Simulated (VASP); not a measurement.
YB4Ir6 (a cell with a defect), 11 atoms in the cell. The cell holds a defect, 11 atoms: a = 5.407 Å, b = 5.407 Å, c = 6.175 Å, α = 89.81°, β = 89.81°, γ = 119.94°. 

| Quantity | Value |
| --- | --- |
| Program | VASP 6.6.1 |
| Task | single point |
| Functional | PBE |
| Potentials or basis | VASP PAW PBE potentials, release 64 (B, Ir, Y_sv) |
| Cutoff | 420 eV |
| k mesh | 3 × 3 × 2 |
| Occupations | methfessel-paxton, width 0.15 eV |
| Spin | no spin polarisation |
| Dipole correction | no |
| Further INCAR settings | ALGO = Normal; EDIFF = 1e-06; NBANDS = 50 |

Potentials or basis: VASP PAW PBE potentials, release 64 (B, Ir, Y_sv).

The run is started by

```sh
$ cat potpaw_PBE.64/B/POTCAR potpaw_PBE.64/Ir/POTCAR potpaw_PBE.64/Y_sv/POTCAR > POTCAR
$ mpirun -np 1 vasp_std > vasp.out
```

Hardware: 1 thread of Intel Xeon 8481C, on a shared host.

Question: Estimate the wall time of this run.

Answer: It took 3.7 min on 1 thread of Intel Xeon 8481C, on a shared host, peak memory 0.25 GiB. Counts: scf iterations 19, k points 10.
